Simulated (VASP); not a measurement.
# HgTe (P1) in VASP: further runs

The runs below take HgTe through single point, with PBE.

Everything below comes from runs of VASP 6.6.1. Logs are shortened: lines on timing, memory, paths and dates and some standing lists are left out, and cuts for length are marked.

### Step 1. The cell of the first run

The typed cell holds 6 atoms: a = 4.642 Å, b = 4.598 Å, c = 10.348 Å, α = 90.32°, β = 90.02°, γ = 120.17°.

### Step 2. Single point, PBE

The input, INCAR:

```
SYSTEM = HgTe
PREC = Accurate
ENCUT = 520
EDIFF = 1E-6
ISMEAR = 0
SIGMA = 0.02
LREAL = .False.
LASPH = .True.
NELM = 100
ALGO = Normal
ISIF = 2
LWAVE = .False.
LCHARG = .False.
GGA = PE
NBANDS = 36
```

The input, KPOINTS:

```
regular mesh
0
Gamma
  1 1 1
  0 0 0
```

The input, POSCAR:

```
HgTe
1.0
    4.6424429264      0.0059962511     -0.0007900577
   -2.3160285574      3.9718876761     -0.0128835687
   -0.0017688822     -0.0343290411     10.3483959056
Hg Te
3 3
Direct
    0.2920638526      0.2804832855     -0.0052256170
   -0.0067127915      0.6882725867      0.6532619996
    0.7269363640     -0.0221242107      0.3383654017
    0.4869528383      0.4755015998      0.4779970441
   -0.0017552248      0.5183156589      0.1756623985
    0.4991542618     -0.0173562254      0.8372897504
```

Potentials or basis: VASP PAW PBE potentials, release 64 (Hg, Te).

Run with:

```console
$ cat potpaw_PBE.64/Hg/POTCAR potpaw_PBE.64/Te/POTCAR > POTCAR
$ mpirun -np 1 vasp_gam > vasp.out
```

OUTCAR:

```text
SYSTEM = HgTe
   PREC = Accurate
   ENCUT = 520
   EDIFF = 1E-6
   ISMEAR = 0
   LREAL = .False.
   LASPH = .True.
   NELM = 100
   ISIF = 2
   GGA = PE

 ion  position               nearest neighbor table
   1  0.292  0.280  0.995-   6 2.60   5 2.84   6 3.31   5 3.44   5 3.59   6 3.60
   2  0.993  0.688  0.653-   4 2.73   6 2.78   4 3.43   6 3.46   4 3.66   6 3.72
   3  0.727  0.978  0.338-   4 2.47   5 2.74   4 3.33   5 3.39   5 3.39   4 3.41
   4  0.487  0.476  0.478-   3 2.47   2 2.73   3 3.33   3 3.41   2 3.43   2 3.66
   5  0.998  0.518  0.176-   3 2.74   1 2.84   3 3.39   3 3.39   1 3.44   1 3.59
   6  0.499  0.983  0.837-   1 2.60   2 2.78   1 3.31   2 3.46   1 3.60   2 3.72

  LATTYP: Found a triclinic cell.
 ALAT       =     8.0272337998
 B/A-ratio  =     0.5783370688
 C/A-ratio  =     1.2891680067
 COS(alpha) =     0.0003453970
 COS(beta)  =     0.0035965785
 COS(gamma) =     0.8687923703

  Lattice vectors:

 A1 = (   6.9688572954,   3.9838801783,  -0.0144636841)
 A2 = (   4.6424429264,   0.0059962511,  -0.0007900577)
 A3 = (   0.0017688822,   0.0343290411, -10.3483959056)

Analysis of symmetry for initial positions (statically):
=====================================================================
 Subroutine PRICEL returns:
 Original cell was already a primitive cell.

 Routine SETGRP: Setting up the symmetry group for a
 triclinic supercell.

 Subroutine GETGRP returns: Found  1 space group operations
 (whereof  1 operations were pure point group operations)
 out of a pool of  2 trial point group operations.

The static configuration has the point symmetry C_1 .

Analysis of symmetry for dynamics (positions and initial velocities):
=====================================================================
 Subroutine PRICEL returns:
 Original cell was already a primitive cell.

 Routine SETGRP: Setting up the symmetry group for a
 triclinic supercell.

 Subroutine GETGRP returns: Found  1 space group operations
 (whereof  1 operations were pure point group operations)
 out of a pool of  2 trial point group operations.

The dynamic configuration has the point symmetry C_1 .

 Subroutine INISYM returns: Found  1 space group operations
 (whereof  1 operations are pure point group operations),
 and found     1 'primitive' translations

----------------------------------------------------------------------------------------

[... 77 lines left out ...]
   LREAL  =      F    real-space projection
   EDIFFG = 0.1E-04   stopping-criterion for IOM
   NSW    =      0    number of steps for IOM
   IBRION =     -1    ionic relax: 0-MD 1-quasi-New 2-CG
   NFREE  =      0    steps in history (QN), initial steepest desc. (CG)
   ISIF   =      2    stress and relaxation
   ISYM   =      2    0-nonsym 1-usesym 2-fastsym
   POTIM  = 0.5000    time-step for ionic-motion
   TEBEG  =    0.0;   TEEND  =   0.0 temperature during run
   PSTRESS=    0.0 pullay stress
   NELECT =      54.0000    total number of electrons
   NUPDOWN=      -1.0000    fix difference up-down
   EMIN   =  10.00;   EMAX   =-10.00  energy-range for DOS
   EFERMI =   0.00;   METHOD = LEGACY
   ISMEAR =     0;   SIGMA  =   0.02  broadening in eV -4-tet -1-fermi 0-gaus
   EFERMI_NEDOS =   21; number of points for ismear=-14 and -15
   IALGO  =     38    algorithm
   IMIX   =      4    mixing-type and parameters
     AMIX     =   0.40;   BMIX     =  1.00
     AMIX_MAG =   1.60;   BMIX_MAG =  1.00
  volume/ion in A,a.u.               =      31.83       214.78
  Fermi-wavevector in a.u.,A,eV,Ry     =   1.074550  2.030605 15.710064  1.154657
  Thomas-Fermi vector in A             =   2.210381
   LORBIT       =      0    0 simple, 1 ext, 2 COOP (PROOUT), +10 PAW based schemes
   GGA     = PE    functional components
   LHFCALC =     F    Hartree Fock is set to
   AEXX    =    0.0000 exact exchange contribution
   IVDW    =     0    specifies the selected vdW correction
   LEPSILON=     F    determine dielectric tensor
   LRPA    =     F    only Hartree local field effects (RPA)
 non-spin polarized calculation
 Gauss-broadening in eV      SIGMA  =   0.02
  energy-cutoff  :      520.00
  volume of cell :      190.96
 maximum number of plane-waves:      2584
 NGX is ok and might be reduce to    36
   NGX = 17   NGY = 17   NGZ = 39

 number of electron      53.9999998 magnetization

 Free energy of the ion-electron system (eV)
  ---------------------------------------------------
  ext. energy  EPLUGINS =         0.00000000
  ---------------------------------------------------
  free energy    TOTEN  =         2.30096704 eV

  energy without entropy =        2.30096704  energy(sigma->0) =        2.30096704

 E-fermi :   4.1366     XC(G=0):  -8.9618

 val. band max:        4.0247833431   @ k =   0.0000   0.0000   0.0000
 cond. band min:       4.7836062625   @ k =   0.0000   0.0000   0.0000
 fundamental gap:      0.7588229194
 Fermi energy:         4.1366403421

 k-point     1 :       0.0000    0.0000    0.0000
  band No.  band energies     occupation
      1      -8.1023      2.00000
      2      -7.1657      2.00000
      3      -6.6445      2.00000
      4      -4.2490      2.00000
      5      -4.0925      2.00000
      6      -4.0304      2.00000
[... 28 lines left out ...]
     35       8.1453      0.00000
     36       8.6195      0.00000

------------------------ aborting loop because EDIFF is reached ----------------------------------------

  FORCE on cell =-STRESS in cart. coord.  units (eV):
  Direction    XX          YY          ZZ          XY          YZ          ZX
  --------------------------------------------------------------------------------------
  -------------------------------------------------------------------------------------
  Total       27.8843590     29.0029228     19.7350796     -0.5769832     -1.5783775     -0.4940483
  in kB      233.9551132    243.3400772    165.5810981     -4.8409998    -13.2428897     -4.1451599
  external PRESSURE =     214.2920962 kB  Pullay stress =       0.0000000 kB

 VOLUME and BASIS-vectors are now :
 -----------------------------------------------------------------------------
  energy-cutoff  :      520.00
  volume of cell :      190.96
      direct lattice vectors                 reciprocal lattice vectors
     4.642442926  0.005996251 -0.000790058     0.215241799  0.125510093  0.000453150
    -2.316028557  3.971887676 -0.012883569    -0.000324806  0.251582767  0.000834527
    -0.001768882 -0.034329041 10.348395906     0.000016028  0.000322798  0.096634408

 POSITION                                       TOTAL-FORCE (eV/Angst)
 -----------------------------------------------------------------------------------
      0.70452      1.08165     10.29047        -1.153151      0.240013      1.403653
      3.01606      2.71727      6.75056         0.011566      0.357197      0.446793
      1.10937      3.87676      3.48837         0.511479      2.099151     -2.061273
      1.15853      1.87515      4.93999        -0.247206     -1.495475      1.575031
      3.43355      2.05865      1.81036         0.470801     -0.843764     -0.121948
      0.03998      3.87720      8.65155         0.406511     -0.357122     -1.242257
 -----------------------------------------------------------------------------------
    total drift:                                0.000019     -0.000026      0.000251

  FREE ENERGIE OF THE ION-ELECTRON SYSTEM (eV)
  ---------------------------------------------------
  free  energy   TOTEN  =         2.3009670410 eV

  energy  without entropy=        2.3009670410  energy(sigma->0) =        2.30096704
```

OSZICAR:

```text
N       E                     dE             d eps       ncg     rms          rms(c)
DAV:   1     0.475218975492E+03    0.47522E+03   -0.26223E+04    72   0.136E+03
DAV:   2     0.302561766479E+02   -0.44496E+03   -0.41755E+03    92   0.333E+02
DAV:   3     0.202874183648E+00   -0.30053E+02   -0.29796E+02    80   0.826E+01
DAV:   4    -0.303781331301E+00   -0.50666E+00   -0.50491E+00    76   0.105E+01
DAV:   5    -0.314653014419E+00   -0.10872E-01   -0.10872E-01    92   0.150E+00    0.193E+01
DAV:   6     0.211817867207E+01    0.24328E+01   -0.55292E+00    80   0.168E+01    0.159E+01
DAV:   7     0.232400849251E+01    0.20583E+00   -0.18559E+00    76   0.527E+00    0.463E+00
DAV:   8     0.231157218695E+01   -0.12436E-01   -0.10723E-01    76   0.213E+00    0.220E+00
DAV:   9     0.230337637793E+01   -0.81958E-02   -0.11326E-02    72   0.616E-01    0.611E-01
DAV:  10     0.230136131423E+01   -0.20151E-02   -0.21828E-03    72   0.295E-01    0.109E-01
DAV:  11     0.230113947156E+01   -0.22184E-03   -0.17882E-04    76   0.654E-02    0.542E-02
DAV:  12     0.230098984973E+01   -0.14962E-03   -0.11545E-04    72   0.528E-02    0.258E-02
DAV:  13     0.230096989261E+01   -0.19957E-04   -0.11910E-05    72   0.173E-02    0.143E-02
DAV:  14     0.230096762062E+01   -0.22720E-05   -0.17539E-06    56   0.678E-03    0.552E-03
DAV:  15     0.230096704102E+01   -0.57959E-06   -0.71403E-07    48   0.458E-03
   1 F= 0.23009670E+01 E0= 0.23009670E+01  d E =-.293587E-15
```

Run time: 36 s. Hardware: 1 thread of Intel Xeon 8259CL, shared host; peak memory 0.28 GiB.

Results:

```
Free energy   : 2.3010 eV
Pressure      : 21.4 GPa
Largest force : 2.986 eV/Å
```

Forces on the atoms (eV/Å):
```
Hg  -1.153  0.240  1.404
Hg   0.012  0.357  0.447
Hg   0.511  2.099 -2.061
Te  -0.247 -1.495  1.575
Te   0.471 -0.844 -0.122
Te   0.407 -0.357 -1.242
```

Levels at points of the mesh, in eV from the Fermi level:
| k point | band 24 | band 25 | band 26 | band 27 | band 28 | band 29 | band 30 | band 31 |
| --- | --- | --- | --- | --- | --- | --- | --- | --- |
| (0.00, 0.00, 0.00) | -1.28 | -0.32 | -0.18 | -0.11 | 0.65 | 1.74 | 2.10 | 2.52 |

Caveat: the k points lie up to 1.57 Å⁻¹ apart; spin-orbit coupling is left out, which moves the levels of the heavy elements; forces of over 1 eV/Å act on the atoms, so gaps and moduli don't describe the material at rest.

### Step 3. Single point, PBE

The input, INCAR:

```
PREC     = Accurate       # precision mode
ENCUT    = 520            # plane-wave cutoff, eV
EDIFF    = 1E-6           # SCF threshold, eV
ISMEAR   = 0              # smearing method
SIGMA    = 0.02           # smearing width, eV
LREAL    = F              # projectors in reciprocal space
LASPH    = T              # aspherical terms in the spheres
NELM     = 80             # most SCF steps
ALGO     = Normal         # electronic algorithm
ISIF     = 2              # what is computed and relaxed
LWAVE    = F              # write WAVECAR
LCHARG   = F              # write CHGCAR
GGA      = PE             # functional
NBANDS   = 36             # bands
```

The input, KPOINTS:

```
regular mesh
0
Gamma
  2 2 1
```

POSCAR is that of step 2.

Potentials or basis: VASP PAW PBE potentials, release 64 (Hg, Te).

Run with:

```console
$ cat potpaw_PBE.64/Hg/POTCAR potpaw_PBE.64/Te/POTCAR > POTCAR
$ mpirun -np 1 vasp_std > vasp.out
```

Run time: 66 s. Hardware: 1 thread of Intel Xeon 8259CL, shared host; peak memory 0.3 GiB.

Results (log left out):

| Item | Value |
| --- | --- |
| Free energy | -8.8337 eV |
| Pressure | 6.1 GPa |
| Largest force | 2.752 eV/Å |
| Band gap on the k mesh | 0.41 eV (least direct gap 0.93 eV) |

Forces on the atoms (eV/Å):
```
Hg  -0.889  0.746  0.974
Hg   0.323 -0.126  0.345
Hg  -0.245  2.124 -1.732
Te  -0.108 -1.822  1.643
Te   0.435 -0.520 -0.318
Te   0.483 -0.402 -0.913
```

Stress tensor (GPa, compression positive):
```
 5.58 -0.54 -0.56
-0.54  8.75 -2.20
-0.56 -2.20  3.97
```

Levels at points of the mesh, in eV from the valence-band top:
```
           k point  band 23  band 24  band 25  band 26  band 27  band 28  band 29  band 30  band 31  band 32
(0.00, 0.00, 0.00)    -1.28    -1.08    -0.21    -0.07     0.00     0.93     2.12     2.48     2.99     3.39
(0.50, 0.00, 0.00)    -2.28    -1.93    -1.13    -0.90    -0.71     0.41     1.65     1.89     2.83     4.41
(0.00, 0.50, 0.00)    -2.39    -2.14    -1.34    -0.99    -0.62     0.80     1.60     1.80     2.76     4.12
(0.50, 0.50, 0.00)    -2.38    -1.98    -1.23    -1.00    -0.71     0.68     1.61     1.98     2.85     4.16
```

Caveat: the k points lie up to 0.78 Å⁻¹ apart; spin-orbit coupling is left out, which moves the levels of the heavy elements; an odd mesh through Γ misses points on the zone boundary, where band edges can lie; forces of over 1 eV/Å act on the atoms, so gaps and moduli don't describe the material at rest.
